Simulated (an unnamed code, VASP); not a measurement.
# Two plane-wave programs on MoS2

```
CELL_PARAMETERS angstrom
1.57156 0.90734 6.28142
-1.57156 0.90734 6.28142
0.00000 -1.81468 6.28142
ATOMIC_POSITIONS crystal
Mo 0.00010 0.00010 0.00010
S 0.25077 0.25077 0.25077
S 0.41613 0.41613 0.41613
```

Alike in both runs: functional PBEsol; k mesh 12 × 12 × 12; occupations fermi-dirac, width 0.05 eV; no spin polarisation.

The unnamed code relaxed the structure, and its values are those at the end. VASP's run is a single point on that final structure, the one shown.

|  | VASP | unnamed code |
| --- | --- | --- |
| version | VASP 6.6.1 | unnamed code |
| potentials or method | VASP PAW PBE potentials, release 64 (Mo_sv, S) | PAW with the unnamed code's default frozen-core files, scalar-relativistic |
| plane-wave cutoff (eV) | 520 | 420 |
| valence electrons in the cell | 26 | 26 |

|  | VASP | unnamed code | unnamed code less VASP |
| --- | --- | --- | --- |
| pressure (GPa) | 0.0 | 0.0 | +0.01 |

VASP's potentials were made for PBE, not for PBEsol.

How long it took:

|  | unnamed code | VASP |
| --- | --- | --- |
| wall time | 25 s | not given |
| run on | 2 threads | 1 core |
| processor | Intel Xeon 6975P-C (Granite Rapids) | AMD EPYC 7R13 (Zen 3) |
| launch command | `dft run input.yaml --threads 2 --pin off --max-ram 6144MiB --backend cpu --events-out ev --progress --plain --runs-dir out` | `mpirun -np 1 vasp_std > vasp.out` |

Each run was timed once on a shared host, so it is rough. The unnamed code's time covers its whole relaxation, of 7 steps. The unnamed code was a development build. These times show the scale of the cost.
